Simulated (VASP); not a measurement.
# Zn (Fm-3m) in VASP: single point with PBE

Aim: the single point of Zn with PBE.

Everything below comes from runs of VASP 6.6.1. Logs are shortened: lines on timing, memory, paths and dates and some standing lists are left out, and cuts for length are marked.

## 1. The cell of the first run

The structure is cubic, space group Fm-3m (No. 225). The conventional cell has a = 3.927 Å, b = 3.927 Å, c = 3.927 Å, α = 90.00°, β = 90.00°, γ = 90.00°. Within 3.7 Å of Zn (site symmetry m-3m) lie 12 Zn at 2.78 Å.

This isn't the form of Zn at room conditions, which is hcp.

## 2. Single point, PBE

Input file INCAR:

```
PREC = Accurate
ENCUT = 500
EDIFF = 1E-6
ISMEAR = -1
SIGMA = 0.05
LREAL = False
LASPH = True
NELM = 120
ALGO = Normal
ISIF = 2
LWAVE = False
LCHARG = True
GGA = PE
LELF = True
LVHAR = True
NBANDS = 12
GGA_COMPAT = False
```

Input file KPOINTS:

```
regular mesh
0
Gamma
  15 15 15
```

Input file POSCAR:

```
Zn
1.0
    0.0000000000      1.9636449970      1.9636449970
    1.9636449970      0.0000000000      1.9636449970
    1.9636449970      1.9636449970      0.0000000000
Zn
1
Direct
    0.0000000000      0.0000000000      0.0000000000
```

Potentials or basis: VASP PAW PBE potentials, release 64 (Zn).

Command:

```bash
$ cat potpaw_PBE.64/Zn/POTCAR > POTCAR
$ mpirun -np 1 vasp_std > vasp.out
```

OUTCAR:

```text
PREC = Accurate
   ENCUT = 500
   EDIFF = 1E-6
   ISMEAR = -1
   LREAL = False
   LASPH = True
   NELM = 120
   ISIF = 2
   GGA = PE

 ion  position               nearest neighbor table
   1  0.000  0.000  0.000-

  LATTYP: Found a face centered cubic cell.
 ALAT       =     3.9272899940

  Lattice vectors:

 A1 = (   0.0000000000,   1.9636449970,   1.9636449970)
 A2 = (   1.9636449970,   0.0000000000,   1.9636449970)
 A3 = (   1.9636449970,   1.9636449970,   0.0000000000)

Analysis of symmetry for initial positions (statically):
=====================================================================
 Subroutine PRICEL returns:
 Original cell was already a primitive cell.

 Routine SETGRP: Setting up the symmetry group for a
 face centered cubic supercell.

 Subroutine GETGRP returns: Found 48 space group operations
 (whereof 48 operations were pure point group operations)
 out of a pool of 48 trial point group operations.

The static configuration has the point symmetry O_h .

Analysis of symmetry for dynamics (positions and initial velocities):
=====================================================================
 Subroutine PRICEL returns:
 Original cell was already a primitive cell.

 Routine SETGRP: Setting up the symmetry group for a
 face centered cubic supercell.

 Subroutine GETGRP returns: Found 48 space group operations
 (whereof 48 operations were pure point group operations)
 out of a pool of 48 trial point group operations.

The dynamic configuration has the point symmetry O_h .

 Subroutine INISYM returns: Found 48 space group operations
 (whereof 48 operations are pure point group operations),
 and found     1 'primitive' translations

----------------------------------------------------------------------------------------

                                     Primitive cell

  volume of cell :      15.1432

  direct lattice vectors                    reciprocal lattice vectors
     0.000000000  1.963644997  1.963644997    -0.254628510  0.254628510  0.254628510
     1.963644997  0.000000000  1.963644997     0.254628510 -0.254628510  0.254628510
     1.963644997  1.963644997  0.000000000     0.254628510  0.254628510 -0.254628510

  length of vectors
     2.777013386  2.777013386  2.777013386     0.441029517  0.441029517  0.441029517

  position of ions in fractional coordinates (direct lattice)
     0.000000000  0.000000000  0.000000000

  ion indices of the primitive-cell ions
   primitive index   ion index
                 1           1

----------------------------------------------------------------------------------------

 KPOINTS: regular mesh

Automatic generation of k-mesh.
 Grid dimensions read from file:
 generate k-points for:   15   15   15

 Generating k-lattice:

  Cartesian coordinates                     Fractional coordinates (reciprocal lattice)
    -0.016975234  0.016975234  0.016975234     0.066666667  0.000000000  0.000000000
     0.016975234 -0.016975234  0.016975234     0.000000000  0.066666667  0.000000000
     0.016975234  0.016975234 -0.016975234     0.000000000  0.000000000  0.066666667

  Length of vectors
     0.029401968  0.029401968  0.029401968

  Shift w.r.t. Gamma in fractional coordinates (k-lattice)
     0.000000000  0.000000000  0.000000000

 Subroutine IBZKPT returns following result:
 ===========================================

 Found    120 irreducible k-points:

 Following reciprocal coordinates:
            Coordinates               Weight
  0.000000  0.000000  0.000000      1.000000
  0.066667  0.000000  0.000000      8.000000
  0.133333  0.000000  0.000000      8.000000
  0.200000  0.000000  0.000000      8.000000
  0.266667  0.000000  0.000000      8.000000
  0.333333  0.000000  0.000000      8.000000
[... 16 lines left out ...]
  0.133333  0.133333  0.000000      6.000000
  0.200000  0.133333  0.000000     24.000000
 [... further k-points ...]
   k-points           NKPTS =    120   k-points in BZ     NKDIM =    120   number of bands    NBANDS=     12
   number of dos      NEDOS =    301   number of ions     NIONS =      1
   total plane-waves  NPLWV =   8000
   dimension x,y,z NGX =    20 NGY =   20 NGZ =   20
   dimension x,y,z NGXF=    40 NGYF=   40 NGZF=   40
   ions per type =               1
   NGX,Y,Z   is equivalent  to a cutoff of  11.97, 11.97, 11.97 a.u.
   NGXF,Y,Z  is equivalent  to a cutoff of  23.95, 23.95, 23.95 a.u.
 SYSTEM =  unknown system
   PREC   = accura    normal or accurate (medium, high low for compatibility)
   ISTART =      0    job   : 0-new  1-cont  2-samecut
   ICHARG =      2    charge: 1-file 2-atom 10-const
   ISPIN  =      1    spin polarized calculation?
   LNONCOLLINEAR =      F non collinear calculations
   LSORBIT =      F    spin-orbit coupling
   LASPH  =      T    aspherical Exc in radial PAW
   ENCUT  =  500.0 eV  36.75 Ry    6.06 a.u.   5.06  5.06  5.06*2*pi/ulx,y,z
   NELM   =    120;   NELMIN=  2; NELMDL= -5     # of ELM steps
   EDIFF  = 0.1E-05   stopping-criterion for ELM
   LREAL  =      F    real-space projection
   EDIFFG = 0.1E-04   stopping-criterion for IOM
   NSW    =      0    number of steps for IOM
   IBRION =     -1    ionic relax: 0-MD 1-quasi-New 2-CG
   NFREE  =      0    steps in history (QN), initial steepest desc. (CG)
   ISIF   =      2    stress and relaxation
   ISYM   =      2    0-nonsym 1-usesym 2-fastsym
   POTIM  = 0.5000    time-step for ionic-motion
   TEBEG  =    0.0;   TEEND  =   0.0 temperature during run
   PSTRESS=    0.0 pullay stress
   NELECT =      12.0000    total number of electrons
   NUPDOWN=      -1.0000    fix difference up-down
   EMIN   =  10.00;   EMAX   =-10.00  energy-range for DOS
   EFERMI =   0.00;   METHOD = LEGACY
   ISMEAR =    -1;   SIGMA  =   0.05  broadening in eV -4-tet -1-fermi 0-gaus
   EFERMI_NEDOS =   21; number of points for ismear=-14 and -15
   IALGO  =     38    algorithm
   IMIX   =      4    mixing-type and parameters
     AMIX     =   0.40;   BMIX     =  1.00
     AMIX_MAG =   1.60;   BMIX_MAG =  1.00
  volume/ion in A,a.u.               =      15.14       102.19
  Fermi-wavevector in a.u.,A,eV,Ry     =   1.514941  2.862823 31.225983  2.295045
  Thomas-Fermi vector in A             =   2.624531
   LORBIT       =      0    0 simple, 1 ext, 2 COOP (PROOUT), +10 PAW based schemes
   GGA     = PE    functional components
   LHFCALC =     F    Hartree Fock is set to
   AEXX    =    0.0000 exact exchange contribution
   IVDW    =     0    specifies the selected vdW correction
   LEPSILON=     F    determine dielectric tensor
   LRPA    =     F    only Hartree local field effects (RPA)
 non-spin polarized calculation
  energy-cutoff  :      500.00
  volume of cell :       15.14
 maximum number of plane-waves:       392
   NGX = 11   NGY = 11   NGZ = 11

 number of electron      11.9999990 magnetization

 Free energy of the ion-electron system (eV)
  ---------------------------------------------------
  ext. energy  EPLUGINS =         0.00000000
  ---------------------------------------------------
  free energy    TOTEN  =        -1.08507258 eV

  energy without entropy =       -1.08274422  energy(sigma->0) =       -1.08390840

 E-fermi :   3.0686     XC(G=0): -11.5864

 val. band max:        3.0191168548   @ k =   0.4667   0.0667   0.0000
 cond. band min:       3.1577862325   @ k =  -0.3333   0.4000   0.2000
 fundamental gap:      0.1386693777
 Fermi energy:         3.0685846095

 k-point     1 :       0.0000    0.0000    0.0000
  band No.  band energies     occupation
      1      -7.2724      2.00000
      2      -4.5314      2.00000
      3      -4.5314      2.00000
      4      -4.5314      2.00000
      5      -4.1507      2.00000
      6      -4.1507      2.00000
      7      21.3899      0.00000
      8      21.3899      0.00000
      9      21.3899      0.00000
     10      22.0012      0.00000
     11      24.1647      0.00000
     12      24.1647      0.00000

 k-point     2 :       0.0667    0.0000    0.0000
  band No.  band energies     occupation
      1      -7.1381      2.00000
      2      -4.5425      2.00000
      3      -4.5161      2.00000
      4      -4.5161      2.00000
      5      -4.1550      2.00000
      6      -4.1550      2.00000
      7      19.1170      0.00000
      8      20.9628      0.00000
      9      20.9628      0.00000
     10      21.7934      0.00000
     11      24.8194      0.00000
     12      24.8194      0.00000

 k-point     3 :       0.1333    0.0000    0.0000
  band No.  band energies     occupation
      1      -6.7445      2.00000
      2      -4.5632      2.00000
      3      -4.4797      2.00000
      4      -4.4797      2.00000
      5      -4.1600      2.00000
      6      -4.1600      2.00000
      7      15.8480      0.00000
      8      20.2135      0.00000
      9      20.2135      0.00000
     10      21.6479      0.00000
     11      26.2322      0.00000
     12      26.2322      0.00000
[... 286 lines left out ...]
 k-point    23 :       0.1333    0.1333    0.0000
  band No.  band energies     occupation
      1      -6.5694      2.00000
      2      -4.6333      2.00000
      3      -4.4270      2.00000
      4      -4.4270      2.00000
      5      -4.2300      2.00000
      6      -4.1063      2.00000
      7      17.7519      0.00000
      8      17.7519      0.00000
      9      19.1364      0.00000
     10      19.6801      0.00000
     11      23.1257      0.00000
     12      28.4989      0.00000

 k-point    24 :       0.2000    0.1333    0.0000
  band No.  band energies     occupation
      1      -6.1185      2.00000
      2      -4.6788      2.00000
      3      -4.3897      2.00000
      4      -4.3779      2.00000
      5      -4.2149      2.00000
      6      -4.0801      2.00000
      7      15.1150      0.00000
      8      16.8475      0.00000
      9      18.7764      0.00000
     10      20.3986      0.00000
     11      21.2205      0.00000
     12      28.4172      0.00000

 [... further k-points ...]
[... 5 lines left out ...]
  --------------------------------------------------------------------------------------
  -------------------------------------------------------------------------------------
  Total        0.0365616      0.0365616      0.0365616     -0.0000000     -0.0000000      0.0000000
  in kB        3.8682690      3.8682690      3.8682690     -0.0000000     -0.0000000      0.0000000
  external PRESSURE =       3.8682690 kB  Pullay stress =       0.0000000 kB

 VOLUME and BASIS-vectors are now :
 -----------------------------------------------------------------------------
  energy-cutoff  :      500.00
  volume of cell :       15.14
      direct lattice vectors                 reciprocal lattice vectors
     0.000000000  1.963644997  1.963644997    -0.254628510  0.254628510  0.254628510
     1.963644997  0.000000000  1.963644997     0.254628510 -0.254628510  0.254628510
     1.963644997  1.963644997  0.000000000     0.254628510  0.254628510 -0.254628510

 POSITION                                       TOTAL-FORCE (eV/Angst)
 -----------------------------------------------------------------------------------
      0.00000      0.00000      0.00000         0.000000      0.000000      0.000000
 -----------------------------------------------------------------------------------
    total drift:                                0.000000     -0.000000     -0.000000

  FREE ENERGIE OF THE ION-ELECTRON SYSTEM (eV)
  ---------------------------------------------------
  free  energy   TOTEN  =        -1.0850725776 eV

  energy  without entropy=       -1.0827442184  energy(sigma->0) =       -1.08390840
```

Run time: 16 s. Hardware: 1 thread of Intel Xeon (Emerald Rapids), shared host; peak memory 0.13 GiB.

What came out:

* Free energy: -1.0851 eV
* Pressure: 0.4 GPa
* Band gap on the k mesh: zero (bands 6 and 7 overlap by 3.04 eV)

Levels at points of the mesh, in eV from the Fermi level:
```tsv
k point	band 4	band 5	band 6	band 7	band 8	band 9
(0.00, 0.00, 0.00)	-7.60	-7.22	-7.22	18.32	18.32	18.32
```

The gap in the log of VASP goes by the Fermi energy; the results here count the filled bands.